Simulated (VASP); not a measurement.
Wanted: the native input for a VASP 6.6.1 run.

```yaml
Task: single point
Functional: LDA
Potentials_or_basis: VASP PAW LDA potentials, release 64 (Hf_pv, N)
Cutoff: 520 eV
k_mesh: 16 × 16 × 16
Occupations: gaussian, width 0.15 eV
Spin: no spin polarisation
Dipole_correction: no
Further_INCAR_settings: ALGO = Normal; EDIFF = 1e-06; NBANDS = 14
```

The structure of HfN lies in POSCAR:

```
HfN
1.0
    0.0000000000      2.4548220000      2.4548220000
    2.4548220000      0.0000000000      2.4548220000
    2.4548220000      2.4548220000      0.0000000000
Hf N
1 1
Direct
    0.0000000000      0.0000000000      0.0000000000
    0.6573938279      0.7808687240      0.7808687240
```

This cell differs from its parent crystal: all N atoms moved +0.263 Å, as atom 2 towards its neighbour atom 1 (Hf) at 2.126 Å.

One way to write it, as run:

INCAR

```
PREC = Accurate
ENCUT = 520
EDIFF = 1E-6
ISMEAR = 0
SIGMA = 0.15
LREAL = F
LASPH = T
NELM = 100
ALGO = Normal
ISIF = 2
LWAVE = F
LCHARG = T
LELF = T
LVHAR = T
NBANDS = 14
```

KPOINTS

```
Automatic mesh
0
Gamma
  16 16 16
```

Potentials or basis: VASP PAW LDA potentials, release 64 (Hf_pv, N).

Launch:

```sh
$ cat potpaw_LDA.64/Hf_pv/POTCAR potpaw_LDA.64/N/POTCAR > POTCAR
$ mpirun -np 1 vasp_std > vasp.out
```

It gave:

* Pressure: -0.7 GPa
* Largest force: 4.817 eV/Å
* Band gap on the k mesh: zero (an odd number of electrons rules out a gap without spin polarisation)

Caveat: the cell differs from its parent crystal (all N atoms moved +0.263 Å, as atom 2 towards its neighbour atom 1 (Hf) at 2.126 Å); spin-orbit coupling is left out, which moves the levels of the heavy elements; an odd number of electrons without spin polarisation forces a metal; a magnetic or distorted state may lie lower.

Wall time 2.4 min on 1 thread of Intel(R) Xeon(R) Platinum 8259CL CPU @ 2.50GHz (Skylake/Cascade Lake), with other jobs on the host, peak memory 0.29 GiB.
